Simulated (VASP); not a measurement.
# K7Ta8GaO24 (a cell with a defect) in VASP: single point with PBEsol

Aim: the single point of K7Ta8GaO24 (a cell with a defect) with PBEsol.

Program: VASP 6.6.1. These are calculated values, not measurements. Logs are shortened: lines on timing, memory, paths and dates and some standing lists are left out, and cuts for length are marked.

## Step 1: The cell of the first run

The cell holds a defect, 40 atoms: a = 7.971 Å, b = 7.971 Å, c = 7.971 Å, α = 90.00°, β = 90.00°, γ = 90.00°.

## Step 2: Single point, PBEsol

File INCAR:

```
PREC = Accurate
ENCUT = 520
EDIFF = 1E-6
ISMEAR = -1
SIGMA = 0.05
LREAL = Auto
LASPH = T
NELM = 120
ALGO = Normal
ISIF = 2
LWAVE = F
LCHARG = F
GGA = PS
NBANDS = 180
ISYM = 0
GGA_COMPAT = F
```

File KPOINTS:

```
Automatic mesh
0
Gamma
  1 1 1
  0.25 0.25 0.25
```

File POSCAR:

```
K7Ta8GaO24
1.0
    7.9708780000      0.0000000000      0.0000000000
    0.0000000000      7.9708780000      0.0000000000
    0.0000000000      0.0000000000      7.9708780000
K Ga Ta O
7 1 8 24
Direct
    0.9990010000      0.9992140000      0.0003950000
    0.9990610000      0.9992610000      0.5003730000
    0.9991930000      0.4994470000      0.0004830000
    0.9991170000      0.4993390000      0.5004610000
    0.4991730000      0.9993080000      0.0004960000
    0.4991500000      0.9992510000      0.5004690000
    0.4991750000      0.4994320000      0.0005360000
    0.4984920000      0.4984890000      0.5004640000
    0.2491940000      0.2497970000      0.2506500000
    0.2487060000      0.2496910000      0.7505770000
    0.2491510000      0.7497100000      0.2505220000
    0.2491630000      0.7496420000      0.7504520000
    0.7490590000      0.2489800000      0.2502420000
    0.7487750000      0.2486970000      0.7502570000
    0.7491060000      0.7489050000      0.2501870000
    0.7489660000      0.7485050000      0.7499160000
    0.2493200000      0.2488820000      0.0009280000
    0.2488060000      0.2486550000      0.5009580000
    0.2489720000      0.7493320000      0.0008560000
    0.2485560000      0.7494160000      0.5008300000
    0.7496570000      0.2497010000      0.0006870000
    0.7498810000      0.2493220000      0.5006060000
    0.7492490000      0.7498760000      0.0005660000
    0.7500990000      0.7506770000      0.5005230000
    0.9994700000      0.2491970000      0.2507400000
    0.9994190000      0.2495630000      0.7508660000
    0.9992870000      0.7495120000      0.2506570000
    0.9992160000      0.7495870000      0.7506890000
    0.4994930000      0.2486610000      0.2499190000
    0.4994300000      0.2491310000      0.7513580000
    0.4992070000      0.7499680000      0.2501900000
    0.4992100000      0.7503820000      0.7514810000
    0.2493530000      0.9993370000      0.2512040000
    0.2491750000      0.9993440000      0.7509610000
    0.2486890000      0.4993370000      0.2501060000
    0.2488190000      0.4993180000      0.7516470000
    0.7494460000      0.9995970000      0.2504050000
    0.7494770000      0.9996860000      0.7505580000
    0.7500620000      0.4995930000      0.2499130000
    0.7500740000      0.4995350000      0.7512950000
```

Potentials or basis: VASP PAW PBE potentials, release 64 (K_sv, Ga_d, Ta_pv, O).

Run with:

```
$ cat potpaw_PBE.64/K_sv/POTCAR potpaw_PBE.64/Ga_d/POTCAR potpaw_PBE.64/Ta_pv/POTCAR potpaw_PBE.64/O/POTCAR > POTCAR
$ mpirun -np 1 vasp_std > vasp.out
```

OUTCAR:

```text
PREC = Accurate
   ENCUT = 520
   EDIFF = 1E-6
   ISMEAR = -1
   LREAL = Auto
   LASPH = T
   NELM = 120
   ISIF = 2
   GGA = PS
   ISYM = 0

 ion  position               nearest neighbor table
   1  0.999  0.999  0.000-  23 2.81  28 2.81  38 2.81  37 2.82  34 2.82  21 2.82  19 2.82  26 2.82
                            27 2.82  17 2.82  25 2.82  33 2.82  13 3.45  12 3.45  11 3.45  14 3.45
   2  0.999  0.999  0.500-  24 2.80  18 2.81  22 2.81  20 2.81  33 2.82  27 2.82  25 2.82  37 2.82
                            38 2.82  28 2.82  34 2.82  26 2.82  11 3.45  14 3.45  12 3.45  13 3.45
   3  0.999  0.499  0.000-  40 2.81  36 2.81  39 2.81  35 2.81  21 2.81  26 2.82  19 2.82  28 2.82
                            27 2.82  23 2.82  25 2.82  17 2.82  10 3.45  15 3.45   9 3.45  16 3.45
   4  0.999  0.499  0.500-  22 2.81  20 2.82  39 2.82  25 2.82  40 2.82  35 2.82  27 2.82  26 2.82
                            24 2.82  18 2.82  28 2.82  36 2.82  16 3.45  10 3.45   9 3.45  15 3.45
   5  0.499  0.999  0.000-  32 2.81  29 2.81  30 2.81  31 2.81  17 2.81  23 2.82  34 2.82  19 2.82
                            37 2.82  38 2.82  33 2.82  21 2.82  14 3.45  13 3.45  11 3.45  12 3.45
   6  0.499  0.999  0.500-  33 2.81  24 2.82  31 2.82  18 2.82  32 2.82  29 2.82  37 2.82  38 2.82
                            20 2.82  34 2.82  30 2.82  22 2.82  14 3.45  11 3.45  12 3.45  13 3.45
   7  0.499  0.499  0.001-  36 2.81  30 2.82  32 2.82  35 2.82  19 2.82  40 2.82  29 2.82  31 2.82
                            21 2.82  39 2.82  17 2.82  23 2.82  15 3.45  16 3.45   9 3.45  13 3.45
   8  0.498  0.498  0.500-
   9  0.249  0.250  0.251-  35 1.99  17 1.99  25 1.99  29 2.00  18 2.00  33 2.00   4 3.45   7 3.45
                             3 3.45   6 3.45   2 3.45   5 3.45   1 3.46
  10  0.249  0.250  0.751-  26 1.99  18 1.99  36 1.99  34 2.00  17 2.00  30 2.00   3 3.45   4 3.45
                             1 3.45   7 3.45   2 3.45   5 3.46   6 3.46
  11  0.249  0.750  0.251-  33 1.99  19 1.99  27 1.99  31 1.99  20 2.00  35 2.00   6 3.45   2 3.45
                             5 3.45   1 3.45   3 3.45   7 3.45   4 3.45
  12  0.249  0.750  0.750-  20 1.99  34 1.99  28 1.99  32 1.99  36 2.00  19 2.00   6 3.45   1 3.45
                             5 3.45   2 3.45   3 3.45   7 3.45   4 3.45
  13  0.749  0.249  0.250-  37 1.99  21 1.99  29 1.99  22 2.00  25 2.00  39 2.00   5 3.45   1 3.45
                             2 3.45   6 3.45   7 3.45   3 3.45   4 3.45
  14  0.749  0.249  0.750-  38 1.98  30 1.99  22 1.99  21 2.00  26 2.00  40 2.00   6 3.45   5 3.45
                             2 3.45   1 3.45   7 3.45   4 3.46   3 3.46
  15  0.749  0.749  0.250-  39 1.99  23 1.99  31 1.99  27 1.99  24 2.00  37 2.00   7 3.45   3 3.45
                             4 3.45   1 3.45   5 3.45   2 3.45   6 3.45
  16  0.749  0.749  0.750-  40 1.98  24 1.99  32 1.99  28 1.99  23 2.00  38 2.00   4 3.45   7 3.45
                             3 3.45   6 3.45   2 3.45   5 3.46   1 3.46
  17  0.249  0.249  0.001-   9 1.99  10 2.00   5 2.81   1 2.82   7 2.82   3 2.82
[... 9 lines left out ...]
  27  0.999  0.750  0.251-  11 1.99  15 1.99   2 2.82   1 2.82   4 2.82   3 2.82
  28  0.999  0.750  0.751-  12 1.99  16 1.99   1 2.81   3 2.82   2 2.82   4 2.82
  29  0.499  0.249  0.250-  13 1.99   9 2.00   5 2.81   6 2.82   7 2.82
  30  0.499  0.249  0.751-  14 1.99  10 2.00   5 2.81   7 2.82   6 2.82
  31  0.499  0.750  0.250-  15 1.99  11 1.99   5 2.81   6 2.82   7 2.82
  32  0.499  0.750  0.751-  16 1.99  12 1.99   5 2.81   6 2.82   7 2.82
  33  0.249  0.999  0.251-  11 1.99   9 2.00   6 2.81   2 2.82   5 2.82   1 2.82
  34  0.249  0.999  0.751-  12 1.99  10 2.00   5 2.82   1 2.82   6 2.82   2 2.82
  35  0.249  0.499  0.250-   9 1.99  11 2.00   3 2.81   4 2.82   7 2.82
[... 183 lines left out ...]
   GGA     = PS    functional components
   LHFCALC =     F    Hartree Fock is set to
   AEXX    =    0.0000 exact exchange contribution
   IVDW    =     0    specifies the selected vdW correction
   LEPSILON=     F    determine dielectric tensor
   LRPA    =     F    only Hartree local field effects (RPA)
 non-spin polarized calculation
  energy-cutoff  :      520.00
  volume of cell :      506.43
 maximum number of plane-waves:     13601
   NGX = 29   NGY = 29   NGZ = 29

 number of electron     307.9999836 magnetization

 Free energy of the ion-electron system (eV)
  ---------------------------------------------------
  ext. energy  EPLUGINS =         0.00000000
  ---------------------------------------------------
  free energy    TOTEN  =      -342.97056937 eV

  energy without entropy =     -342.97056937  energy(sigma->0) =     -342.97056937

 E-fermi :   3.4678     XC(G=0): -11.1858

 val. band max:        2.2018407682   @ k =  -0.2500  -0.2500   0.2500
 cond. band min:       4.6821456204   @ k =  -0.2500  -0.2500   0.2500
 fundamental gap:      2.4803048522
 Fermi energy:         3.4678191126

 k-point     1 :       0.2500    0.2500    0.2500
  band No.  band energies     occupation
      1     -32.3465      2.00000
      2     -32.3462      2.00000
      3     -32.3435      2.00000
      4     -32.3432      2.00000
      5     -32.3421      2.00000
      6     -32.3418      2.00000
[... 665 lines left out ...]
    165       6.5258      0.00000
    166       6.5305      0.00000
 [bands above 166 left out]

------------------------ aborting loop because EDIFF is reached ----------------------------------------

  FORCE on cell =-STRESS in cart. coord.  units (eV):
  Direction    XX          YY          ZZ          XY          YZ          ZX
  --------------------------------------------------------------------------------------
  -------------------------------------------------------------------------------------
  Total        1.8395519      1.8464736      1.8248463      0.0054518     -0.0065883     -0.0032564
  in kB        5.8197474      5.8416455      5.7732239      0.0172477     -0.0208432     -0.0103023
  external PRESSURE =       5.8115389 kB  Pullay stress =       0.0000000 kB

 VOLUME and BASIS-vectors are now :
 -----------------------------------------------------------------------------
  energy-cutoff  :      520.00
  volume of cell :      506.43
      direct lattice vectors                 reciprocal lattice vectors
     7.970878000  0.000000000  0.000000000     0.125456694  0.000000000  0.000000000
     0.000000000  7.970878000  0.000000000     0.000000000  0.125456694  0.000000000
     0.000000000  0.000000000  7.970878000     0.000000000  0.000000000  0.125456694

 POSITION                                       TOTAL-FORCE (eV/Angst)
 -----------------------------------------------------------------------------------
      7.96292      7.96461      0.00315         0.003366      0.001612      0.003130
      7.96339      7.96499      3.98841         0.001983      0.002784      0.003967
      7.96445      3.98103      0.00385        -0.001604     -0.001497      0.001841
      7.96384      3.98017      3.98911        -0.000421      0.000798      0.001145
      3.97885      7.96536      0.00395         0.000691      0.000275      0.000432
      3.97866      7.96491      3.98918         0.001624      0.001203      0.001779
[... 32 lines left out ...]
      5.97865      3.98219      1.99203        -0.006232     -0.010258      0.003473
      5.97875      3.98173      5.98848        -0.007977      0.010057     -0.008012
 -----------------------------------------------------------------------------------
    total drift:                                0.032813      0.028147     -0.043387

  FREE ENERGIE OF THE ION-ELECTRON SYSTEM (eV)
  ---------------------------------------------------
  free  energy   TOTEN  =      -342.9705693710 eV

  energy  without entropy=     -342.9705693709  energy(sigma->0) =     -342.97056937
```

It took 13 min on 1 thread of Intel Xeon (Emerald Rapids), shared host; peak memory 0.64 GiB.

What came out:

| Item | Value |
| --- | --- |
| Free energy | -342.9706 eV |
| Pressure | 0.6 GPa |
| Largest force | 0.041 eV/Å |
| Band gap on the k mesh | 2.48 eV |

Forces on the atoms (eV/Å):
```
K    0.003  0.002  0.003
K    0.002  0.003  0.004
K   -0.002 -0.001  0.002
K    0.000  0.001  0.001
K    0.001  0.000  0.000
K    0.002  0.001  0.002
K    0.001 -0.002 -0.001
Ga   0.003  0.004 -0.002
Ta  -0.010 -0.021 -0.003
Ta   0.034 -0.005  0.017
Ta   0.008 -0.009  0.017
Ta  -0.012 -0.019  0.000
Ta   0.021  0.022  0.024
Ta  -0.004  0.020 -0.001
Ta  -0.011  0.007  0.003
Ta   0.014  0.029  0.026
O   -0.001  0.012 -0.012
O    0.007  0.013 -0.020
O    0.008  0.010 -0.012
O    0.008  0.013 -0.002
O   -0.006 -0.010 -0.014
O    0.000 -0.011  0.000
O    0.002 -0.010 -0.006
O   -0.011 -0.020  0.007
O   -0.004  0.007 -0.002
O   -0.008 -0.007 -0.006
O   -0.004  0.001 -0.004
O    0.003 -0.004  0.003
O   -0.022  0.015  0.012
O   -0.020 -0.008 -0.003
O    0.008  0.000 -0.002
O    0.007 -0.012 -0.011
O   -0.002  0.002 -0.015
O    0.002  0.007 -0.010
O    0.009 -0.008  0.006
O   -0.002  0.011 -0.005
O   -0.003 -0.011  0.003
O   -0.004 -0.019  0.004
O   -0.006 -0.010  0.003
O   -0.008  0.010 -0.008
```

Caveat: the PAW data sets were made with another functional, which shifts forces and pressure a little; spin-orbit coupling is left out, which moves the levels of the heavy elements.
